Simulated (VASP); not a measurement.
# PtS2: single point with PBEsol+D3(BJ)

The system is PtS2, a slab with vacuum.

```
S Pt
1.0
     3.50959    0.00000    0.00000
    -1.75479    3.03939    0.00000
     0.00000    0.00000   24.30000
S Pt
2 1
Direct
  0.33333 0.66667 0.58207
  0.00000 0.00000 0.68329
  0.66667 0.33333 0.63261
```

```json
{
 "Program": "VASP 6.6.1",
 "Task": "single point",
 "Functional": "PBEsol",
 "Dispersion": "D3(BJ)",
 "Potentials or basis": "VASP PAW PBE potentials, release 64 (S, Pt)",
 "Cutoff": "400 eV",
 "k mesh": "12 × 12 × 1",
 "Occupations": "gaussian, width 0.04 eV",
 "Spin": "no spin polarisation",
 "Dipole correction": "yes",
 "Further INCAR settings": "ALGO = Normal; EDIFF = 1e-06; NBANDS = 18; NELMDL = -8"
}
```

* Largest force: 0.038 eV/Å
* Band gap on the k mesh: 1.84 eV (least direct gap 2.00 eV)
* Dispersion energy per atom: -0.206 eV

Forces in eV/Å, atoms in the order of the input:
```
S    0.000  0.000  0.007
S    0.000  0.000 -0.038
Pt   0.000  0.000  0.032
```

Levels at points of the mesh, in eV from the valence-band top:
| k point | band 7 | band 8 | band 9 | band 10 | band 11 | band 12 | band 13 | band 14 | band 15 | band 16 |
| --- | --- | --- | --- | --- | --- | --- | --- | --- | --- | --- |
| (0.00, 0.00, 0.00) | -3.02 | -0.84 | -0.75 | -0.23 | -0.23 | 3.36 | 3.36 | 5.51 | 5.73 | 6.20 |
| (0.50, 0.00, 0.00) | -2.25 | -2.20 | -2.05 | -1.74 | -1.50 | 3.00 | 3.12 | 5.55 | 6.66 | 8.46 |

Wall time 95 s on 1 thread of Intel(R) Xeon(R) Processor (Emerald Rapids), on a shared host, peak memory 0.31 GiB.

Caveat: the PAW data sets were made with another functional, which shifts forces and pressure a little; spin-orbit coupling is left out, which moves the levels of the heavy elements.
